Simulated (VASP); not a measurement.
# Cr (Im-3m) in VASP: further runs

The runs below take Cr through single point, with LDA.

All numbers are computed with VASP 6.6.1; they aren't measurements. Logs are shortened: lines on timing, memory, paths and dates and some standing lists are left out, and cuts for length are marked.

## 1. The cell of the first run

Symmetry: Im-3m, No. 229, cubic system. Conventional cell: a = 2.788 Å, b = 2.788 Å, c = 2.788 Å, α = 90.00°, β = 90.00°, γ = 90.00°. Cr (site symmetry m-3m) has 14 Cr at 2.41 to 2.79 Å within 3.2 Å.

## 2. Single point, LDA

The input, INCAR:

```
SYSTEM = Cr
PREC = Accurate
ENCUT = 520
EDIFF = 1E-6
ISMEAR = 0
SIGMA = 0.05
LREAL = .False.
LASPH = .True.
NELM = 100
ALGO = Normal
ISIF = 2
LWAVE = .False.
LCHARG = .False.
GGA = CA
NBANDS = 12
```

The input, KPOINTS:

```
Automatic mesh
0
Gamma
  22 22 22
  0 0 0
```

The input, POSCAR:

```
Cr
1.0
   -1.3942323889      1.3942323889      1.3942323889
    1.3942323889     -1.3942323889      1.3942323889
    1.3942323889      1.3942323889     -1.3942323889
Cr
1
Direct
    0.0000000000      0.0000000000      0.0000000000
```

Potentials or basis: VASP PAW LDA potentials, release 64 (Cr_pv).

Run with:

```sh
$ cat potpaw_LDA.64/Cr_pv/POTCAR > POTCAR
$ mpirun -np 1 vasp_std > vasp.out
```

OUTCAR:

```text
SYSTEM = Cr
   PREC = Accurate
   ENCUT = 520
   EDIFF = 1E-6
   ISMEAR = 0
   LREAL = .False.
   LASPH = .True.
   NELM = 100
   ISIF = 2
   GGA = CA

 ion  position               nearest neighbor table
   1  0.000  0.000  0.000-

  LATTYP: Found a body centered cubic cell.
 ALAT       =     2.7884647778

  Lattice vectors:

 A1 = (  -1.3942323889,   1.3942323889,   1.3942323889)
 A2 = (   1.3942323889,  -1.3942323889,   1.3942323889)
 A3 = (   1.3942323889,   1.3942323889,  -1.3942323889)

Analysis of symmetry for initial positions (statically):
=====================================================================
 Subroutine PRICEL returns:
 Original cell was already a primitive cell.

 Routine SETGRP: Setting up the symmetry group for a
 body centered cubic supercell.

 Subroutine GETGRP returns: Found 48 space group operations
 (whereof 48 operations were pure point group operations)
 out of a pool of 48 trial point group operations.

The static configuration has the point symmetry O_h .

Analysis of symmetry for dynamics (positions and initial velocities):
=====================================================================
 Subroutine PRICEL returns:
 Original cell was already a primitive cell.

 Routine SETGRP: Setting up the symmetry group for a
 body centered cubic supercell.

 Subroutine GETGRP returns: Found 48 space group operations
 (whereof 48 operations were pure point group operations)
 out of a pool of 48 trial point group operations.

The dynamic configuration has the point symmetry O_h .

 Subroutine INISYM returns: Found 48 space group operations
 (whereof 48 operations are pure point group operations),
 and found     1 'primitive' translations

----------------------------------------------------------------------------------------

                                     Primitive cell

  volume of cell :      10.8409

  direct lattice vectors                    reciprocal lattice vectors
    -1.394232389  1.394232389  1.394232389     0.000000000  0.358620273  0.358620273
     1.394232389 -1.394232389  1.394232389     0.358620273  0.000000000  0.358620273
     1.394232389  1.394232389 -1.394232389     0.358620273  0.358620273  0.000000000

  length of vectors
     2.414881335  2.414881335  2.414881335     0.507165654  0.507165654  0.507165654

  position of ions in fractional coordinates (direct lattice)
     0.000000000  0.000000000  0.000000000

  ion indices of the primitive-cell ions
   primitive index   ion index
                 1           1

----------------------------------------------------------------------------------------

 KPOINTS: Automatic mesh

Automatic generation of k-mesh.
 Grid dimensions read from file:
 generate k-points for:   22   22   22

 Generating k-lattice:

  Cartesian coordinates                     Fractional coordinates (reciprocal lattice)
     0.000000000  0.016300922  0.016300922     0.045454545  0.000000000  0.000000000
     0.016300922  0.000000000  0.016300922     0.000000000  0.045454545  0.000000000
     0.016300922  0.016300922  0.000000000     0.000000000  0.000000000  0.045454545

  Length of vectors
     0.023052984  0.023052984  0.023052984

  Shift w.r.t. Gamma in fractional coordinates (k-lattice)
     0.000000000  0.000000000  0.000000000

 Subroutine IBZKPT returns following result:
 ===========================================

 Found    328 irreducible k-points:

 Following reciprocal coordinates:
            Coordinates               Weight
  0.000000  0.000000  0.000000      1.000000
  0.045455  0.000000  0.000000     12.000000
  0.090909  0.000000  0.000000     12.000000
  0.136364  0.000000  0.000000     12.000000
  0.181818  0.000000  0.000000     12.000000
  0.227273  0.000000  0.000000     12.000000
[... 16 lines left out ...]
  0.090909  0.090909  0.000000     24.000000
  0.136364  0.090909  0.000000     48.000000
 [... further k-points ...]
   k-points           NKPTS =    328   k-points in BZ     NKDIM =    328   number of bands    NBANDS=     12
   number of dos      NEDOS =    301   number of ions     NIONS =      1
   total plane-waves  NPLWV =   5832
   dimension x,y,z NGX =    18 NGY =   18 NGZ =   18
   dimension x,y,z NGXF=    36 NGYF=   36 NGZF=   36
   ions per type =               1
   NGX,Y,Z   is equivalent  to a cutoff of  12.39, 12.39, 12.39 a.u.
   NGXF,Y,Z  is equivalent  to a cutoff of  24.78, 24.78, 24.78 a.u.
 SYSTEM =  Cr
   PREC   = accura    normal or accurate (medium, high low for compatibility)
   ISTART =      0    job   : 0-new  1-cont  2-samecut
   ICHARG =      2    charge: 1-file 2-atom 10-const
   ISPIN  =      1    spin polarized calculation?
   LNONCOLLINEAR =      F non collinear calculations
   LSORBIT =      F    spin-orbit coupling
   LASPH  =      T    aspherical Exc in radial PAW
   ENCUT  =  520.0 eV  38.22 Ry    6.18 a.u.   4.49  4.49  4.49*2*pi/ulx,y,z
   NELM   =    100;   NELMIN=  2; NELMDL= -5     # of ELM steps
   EDIFF  = 0.1E-05   stopping-criterion for ELM
   LREAL  =      F    real-space projection
   EDIFFG = 0.1E-04   stopping-criterion for IOM
   NSW    =      0    number of steps for IOM
   IBRION =     -1    ionic relax: 0-MD 1-quasi-New 2-CG
   NFREE  =      0    steps in history (QN), initial steepest desc. (CG)
   ISIF   =      2    stress and relaxation
   ISYM   =      2    0-nonsym 1-usesym 2-fastsym
   POTIM  = 0.5000    time-step for ionic-motion
   TEBEG  =    0.0;   TEEND  =   0.0 temperature during run
   PSTRESS=    0.0 pullay stress
   NELECT =      12.0000    total number of electrons
   NUPDOWN=      -1.0000    fix difference up-down
   EMIN   =  10.00;   EMAX   =-10.00  energy-range for DOS
   EFERMI =   0.00;   METHOD = LEGACY
   ISMEAR =     0;   SIGMA  =   0.05  broadening in eV -4-tet -1-fermi 0-gaus
   EFERMI_NEDOS =   21; number of points for ismear=-14 and -15
   IALGO  =     38    algorithm
   IMIX   =      4    mixing-type and parameters
     AMIX     =   0.40;   BMIX     =  1.00
     AMIX_MAG =   1.60;   BMIX_MAG =  1.00
  volume/ion in A,a.u.               =      10.84        73.16
  Fermi-wavevector in a.u.,A,eV,Ry     =   1.693480  3.200213 39.019803  2.867875
  Thomas-Fermi vector in A             =   2.774878
   LORBIT       =      0    0 simple, 1 ext, 2 COOP (PROOUT), +10 PAW based schemes
   GGA     = CA    functional components
   LHFCALC =     F    Hartree Fock is set to
   AEXX    =    0.0000 exact exchange contribution
   IVDW    =     0    specifies the selected vdW correction
   LEPSILON=     F    determine dielectric tensor
   LRPA    =     F    only Hartree local field effects (RPA)
 non-spin polarized calculation
 Gauss-broadening in eV      SIGMA  =   0.05
  energy-cutoff  :      520.00
  volume of cell :       10.84
 maximum number of plane-waves:       321
 NGX is ok and might be reduce to    18
   NGX =  9   NGY =  9   NGZ =  9

 number of electron      12.0000011 magnetization

 Free energy of the ion-electron system (eV)
  ---------------------------------------------------
  ext. energy  EPLUGINS =         0.00000000
  ---------------------------------------------------
  free energy    TOTEN  =       -10.62727794 eV

  energy without entropy =      -10.62600224  energy(sigma->0) =      -10.62664009

 E-fermi :  11.7388     XC(G=0): -14.3778

 val. band max:       11.7275424327   @ k =  -0.1818   0.2273   0.0909
 cond. band min:      11.7459172474   @ k =  -0.4091   0.4545   0.2727
 fundamental gap:      0.0183748148
 Fermi energy:        11.7387937527

 k-point     1 :       0.0000    0.0000    0.0000
  band No.  band energies     occupation
      1     -30.5147      2.00000
      2     -30.5147      2.00000
      3     -30.5147      2.00000
      4       3.7273      2.00000
      5      10.7235      2.00000
      6      10.7235      2.00000
      7      10.7235      2.00000
      8      12.9019      0.00000
      9      12.9019      0.00000
     10      17.1137      0.00000
     11      34.5540      0.00000
     12      34.5540      0.00000

 k-point     2 :       0.0455    0.0000    0.0000
  band No.  band energies     occupation
      1     -30.5393      2.00000
      2     -30.5221      2.00000
      3     -30.5149      2.00000
      4       3.8242      2.00000
      5      10.6843      2.00000
      6      10.7177      2.00000
      7      10.7913      2.00000
      8      12.8564      0.00000
      9      12.9045      0.00000
     10      17.1137      0.00000
     11      34.3718      0.00000
     12      34.5408      0.00000

 k-point     3 :       0.0909    0.0000    0.0000
  band No.  band energies     occupation
      1     -30.6108      2.00000
      2     -30.5436      2.00000
      3     -30.5154      2.00000
      4       4.1086      2.00000
      5      10.5714      2.00000
      6      10.6926      2.00000
      7      10.9920      2.00000
      8      12.7411      0.00000
      9      12.9132      0.00000
     10      17.1137      0.00000
     11      33.8297      0.00000
     12      34.4520      0.00000
[... 286 lines left out ...]
 k-point    23 :       0.0909    0.0909    0.0000
  band No.  band energies     occupation
      1     -30.7848      2.00000
      2     -30.5761      2.00000
      3     -30.5383      2.00000
      4       4.8236      2.00000
      5      10.3759      2.00000
      6      10.4685      2.00000
      7      11.5557      2.00000
      8      12.5066      0.00000
      9      12.9858      0.00000
     10      17.1136      0.00000
     11      32.6301      0.00000
     12      33.7164      0.00000

 k-point    24 :       0.1364    0.0909    0.0000
  band No.  band energies     occupation
      1     -30.9147      2.00000
      2     -30.6169      2.00000
      3     -30.5457      2.00000
      4       5.3926      2.00000
      5      10.1812      2.00000
      6      10.3225      2.00000
      7      12.0145      0.00000
      8      12.4130      0.00000
      9      13.0491      0.00000
     10      17.1135      0.00000
     11      31.6129      0.00000
     12      32.9367      0.00000

 [... further k-points ...]
[... 5 lines left out ...]
  --------------------------------------------------------------------------------------
  -------------------------------------------------------------------------------------
  Total        0.0080761      0.0080761      0.0080761     -0.0000000      0.0000000      0.0000000
  in kB        1.1935601      1.1935601      1.1935601     -0.0000000      0.0000000      0.0000000
  external PRESSURE =       1.1935601 kB  Pullay stress =       0.0000000 kB

 VOLUME and BASIS-vectors are now :
 -----------------------------------------------------------------------------
  energy-cutoff  :      520.00
  volume of cell :       10.84
      direct lattice vectors                 reciprocal lattice vectors
    -1.394232389  1.394232389  1.394232389     0.000000000  0.358620273  0.358620273
     1.394232389 -1.394232389  1.394232389     0.358620273  0.000000000  0.358620273
     1.394232389  1.394232389 -1.394232389     0.358620273  0.358620273  0.000000000

 POSITION                                       TOTAL-FORCE (eV/Angst)
 -----------------------------------------------------------------------------------
      0.00000      0.00000      0.00000        -0.000000     -0.000000     -0.000000
 -----------------------------------------------------------------------------------
    total drift:                                0.000000     -0.000000      0.000000

  FREE ENERGIE OF THE ION-ELECTRON SYSTEM (eV)
  ---------------------------------------------------
  free  energy   TOTEN  =       -10.6272779395 eV

  energy  without entropy=      -10.6260022363  energy(sigma->0) =      -10.62664009
```

It took 39 s on 1 thread of AMD EPYC 7R43 (Zen 3), shared host; peak memory 0.11 GiB.

What came out:

| Property | Result |
| --- | --- |
| Free energy | -10.6273 eV |
| Pressure | 0.1 GPa |
| Band gap on the k mesh | zero (band 6 reaches 14.43 eV, above the bottom of band 7 at 10.72 eV) |

Levels at points of the mesh, in eV from the Fermi level:
| k point | band 2 | band 3 | band 4 | band 5 | band 6 | band 7 | band 8 | band 9 | band 10 | band 11 |
| --- | --- | --- | --- | --- | --- | --- | --- | --- | --- | --- |
| (0.00, 0.00, 0.00) | -42.25 | -42.25 | -8.01 | -1.02 | -1.02 | -1.02 | 1.16 | 1.16 | 5.37 | 22.82 |
| (0.50, 0.00, 0.00) | -42.61 | -42.26 | -4.77 | -2.71 | 1.20 | 1.38 | 1.54 | 3.12 | 5.37 | 10.73 |
| (0.50, 0.50, 0.50) | -43.04 | -43.04 | -4.77 | -4.77 | 2.69 | 2.69 | 2.69 | 5.37 | 11.20 | 11.20 |

Caveat: the run has no spin polarisation. Spin polarisation is off, so any magnetic state and its effect on volume and gap are missing.

[end of part 1 of 2]
